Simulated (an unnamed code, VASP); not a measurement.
## One calculation of Si2Ni, two programs

```xyz
9
Lattice="2.6957 -2.6957 0.0000 2.6957 0.0000 -2.6957 8.8555 8.8555 8.8555" Properties=species:S:1:pos:R:3 pbc="T T T"
Si    5.8408    0.4494    0.4494
Si    3.1451   -2.2463    0.4494
Si    5.8408    3.1451    3.1451
Si    8.5365    3.1451    3.1451
Si    5.8408    0.4494    3.1451
Si    3.1451    0.4494    0.4494
Ni    4.4929    1.7972    1.7972
Ni    4.4929   -0.8985   -0.8985
Ni    7.1886    1.7972    4.4929
```

Alike in both runs: task single point; functional PBEsol; k mesh 14 × 14 × 5; occupations gaussian, width 0.15 eV; no spin polarisation.

```csv
,VASP,unnamed code
version,VASP 6.6.1,unnamed code
potentials or method,"VASP PAW PBE potentials, release 64 (Si, Ni)","scalar-relativistic, plane waves, PAW"
plane-wave cutoff (eV),520,420
valence electrons in the cell,54,78
```

The unnamed code gave:

| Property | Result |
| --- | --- |
| gap on the k mesh at the Fermi level (eV) | none |
| rms of the force components (eV/Å) | 0.269 |

Q: Which values does VASP return?

A: gap on the k mesh at the Fermi level (eV): none; rms of the force components (eV/Å): 0.265.

VASP's potentials were made for PBE, not for PBEsol. Atom by atom the forces differ by 0.005 eV/Å (rms over components). A gap of «none» marks a metal or a gap that the smearing closes. With one functional, cell and mesh, what is left measures potentials, basis and numerics. VASP's potentials hold 54 valence electrons a cell and the unnamed code's 78, so a difference there can come from the potentials and not from the codes. The unnamed code's warnings: xc potential rough in thin density.

How long it took:

|  | VASP | unnamed code |
| --- | --- | --- |
| wall time | not given | 50 s |
| run on | 1 core | 2 threads |
| processor | virtual AMD Turin | Arm Neoverse V2 |
| launch command | `mpirun -np 1 vasp_std > vasp.out` | `dft run input.yaml --threads 2 --pin off --max-ram 5120MiB --backend cpu --events-out ev --progress --plain --runs-dir out` |

Each time is that of a single run on a host shared with other jobs, which can slow it. A time includes anything else that the run computed. The unnamed code was a development build. These times show the scale of the cost.
